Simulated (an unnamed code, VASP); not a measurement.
## Mg5O in VASP and in the unnamed code

The input INCAR:

```
SYSTEM = Mg5O
ALGO = Normal
EDIFF = 1E-7
ENCUT = 520
GGA = PE
ISIF = 2
ISMEAR = 0
ISPIN = 2
LASPH = .TRUE.
LCHARG = .FALSE.
LORBIT = 11
LREAL = .FALSE.
LWAVE = .FALSE.
MAGMOM = 0 0 0 0 0 1
NBANDS = 21
NELM = 150
PREC = Accurate
SIGMA = 0.1
```

Contents of KPOINTS:

```
k-points
0
G
  6 6 4
  0 0 0
```

Contents of POSCAR:

```
Mg5O
1.0
    4.4903803100      0.0000000000      0.0000000000
   -2.2451901600      3.8887834200      0.0000000000
    0.0000000000      0.0000000000      6.3144456200
Mg O
5 1
Direct
    0.0000000000      0.0000000000      0.6886896600
    0.0000000000      0.0000000000      0.3113103400
    0.5000000000      0.0000000000      0.0000000000
    0.0000000000      0.5000000000      0.0000000000
    0.5000000000      0.5000000000      0.0000000000
    0.0000000000      0.0000000000      0.0000000000
```

Input for the unnamed code:

```yaml
crystal:
  lattice:
    - [4.49038031, 0.0, 0.0]
    - [-2.24519016, 3.88878342, 0.0]
    - [0.0, 0.0, 6.31444562]
  atoms:
    - { symbol: Mg, position: [0.0, 0.0, 0.68868966] }
    - { symbol: Mg, position: [0.0, 0.0, 0.31131034] }
    - { symbol: Mg, position: [0.5, 0.0, 0.0] }
    - { symbol: Mg, position: [0.0, 0.5, 0.0] }
    - { symbol: Mg, position: [0.5, 0.5, 0.0] }
    - { symbol: O, position: [0.0, 0.0, 0.0], spin: 1.0 }
basis:
  ecutwfc: 420
kpoints:
  mp_grid: { grid: [6, 6, 4] }
hamiltonian:
  xc: pbe
scf:
  occupations: { method: gaussian, width: 0.1 }
  lower_state_search: "off"
output:
  forces: true
  stress: true
  eigenvalues: true
  populations: true
magnetization:
  spin_polarized: true
```

Alike in both runs: task single point; functional PBE; k mesh 6 × 6 × 4; occupations gaussian, width 0.1 eV; collinear spin.

|  | VASP | unnamed code |
| --- | --- | --- |
| version | VASP 6.6.1 | unnamed code |
| potentials or method | VASP PAW PBE potentials, release 64 (Mg, O) | scalar-relativistic, plane waves, PAW |
| plane-wave cutoff (eV) | 520 | 420 |
| valence electrons in the cell | 16 | 56 |

```csv
,VASP,unnamed code,unnamed code less VASP
gap on the k mesh at the Fermi level (eV),none,none,-
rms of the force components (eV/Å),0.203,0.203,+0.0002
net moment per atom (μB),0.00,0.00,0.000
```

Atom by atom the forces differ by 0.000 eV/Å (rms over components). A gap of «none» marks a metal or a gap that the smearing closes. The functional is the same, so the differences come from potentials, cutoffs and numerics. VASP's potentials hold 16 valence electrons a cell and the unnamed code's 56, so a difference there can come from the potentials and not from the codes. The unnamed code's warnings: seeded moment not kept.

Run times:

|  | VASP | unnamed code |
| --- | --- | --- |
| wall time | not given | 14 s |
| run on | 1 core | 1 thread |
| processor | Intel Xeon 6975P-C (Granite Rapids) | Intel Xeon Platinum 8259CL (Skylake/Cascade Lake) |
| launch command | `mpirun -np 1 vasp_std > vasp.out` | `dft run input.yaml --threads 1 --pin off --max-ram 2560MiB --backend cpu --events-out ev --progress --plain --runs-dir out` |

Each time is that of a single run on a host shared with other jobs, which can slow it. A time includes anything else that the run computed. The unnamed code was a development build. These times show the scale of the cost.
